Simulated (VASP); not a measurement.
Wanted: the native input for a VASP 6.6.1 run.

```yaml
Task: single point
Functional: PBE
Potentials_or_basis: VASP PAW PBE potentials, release 64 (Zr_sv, Cl)
Cutoff: 500 eV
k_mesh: 4 × 4 × 3
Occupations: gaussian, width 0.2 eV
Spin: no spin polarisation
Dipole_correction: no
Further_INCAR_settings: ALGO = Normal; EDIFF = 1e-06; NBANDS = 36
```

The structure of Zr4Cl lies in POSCAR:

```
Zr4Cl
1.0
    5.6617027294      0.0000000000      0.0000000000
   -2.8308513647      4.9031783923      0.0000000000
    0.0000000000      0.0000000000      4.5608702149
Zr Cl
4 1
Direct
    0.8333669685      0.1666330315      0.1873797136
    0.8333669685      0.6667339470      0.1873797136
    0.3332660530      0.1666330315      0.1873797136
    0.3333333300      0.6666666700      0.6904171843
    0.3333333300      0.6666666700      0.1902609347
```

The cell was generated, and may not be a known phase.

The input as run:

INCAR

```
PREC     = Accurate       # precision mode
ENCUT    = 500            # plane-wave cutoff, eV
EDIFF    = 1E-6           # SCF threshold, eV
ISMEAR   = 0              # smearing method
SIGMA    = 0.2            # smearing width, eV
LREAL    = False          # projectors in reciprocal space
LASPH    = True           # aspherical terms in the spheres
NELM     = 120            # most SCF steps
ALGO     = Normal         # electronic algorithm
ISIF     = 2              # what is computed and relaxed
LWAVE    = False          # write WAVECAR
LCHARG   = False          # write CHGCAR
GGA      = PE             # functional
NBANDS   = 36             # bands
GGA_COMPAT= False
```

KPOINTS

```
Automatic mesh
0
Gamma
  4 4 3
```

Potentials or basis: VASP PAW PBE potentials, release 64 (Zr_sv, Cl).

Launch:

```console
$ cat potpaw_PBE.64/Zr_sv/POTCAR potpaw_PBE.64/Cl/POTCAR > POTCAR
$ mpirun -np 1 vasp_std > vasp.out
```

Results of the run:

```json
{
  "Pressure": "0.8 GPa",
  "Largest force": "0.008 eV/Å",
  "Band gap on the k mesh": "zero (an odd number of electrons rules out a gap without spin polarisation)"
}
```

Caveat: the k points lie up to 0.46 Å⁻¹ apart, too coarse for converged energies and pressures of a metal.

It took 40 s on 1 thread of Intel Xeon 8481C, with other jobs on the host, peak memory 0.24 GiB.
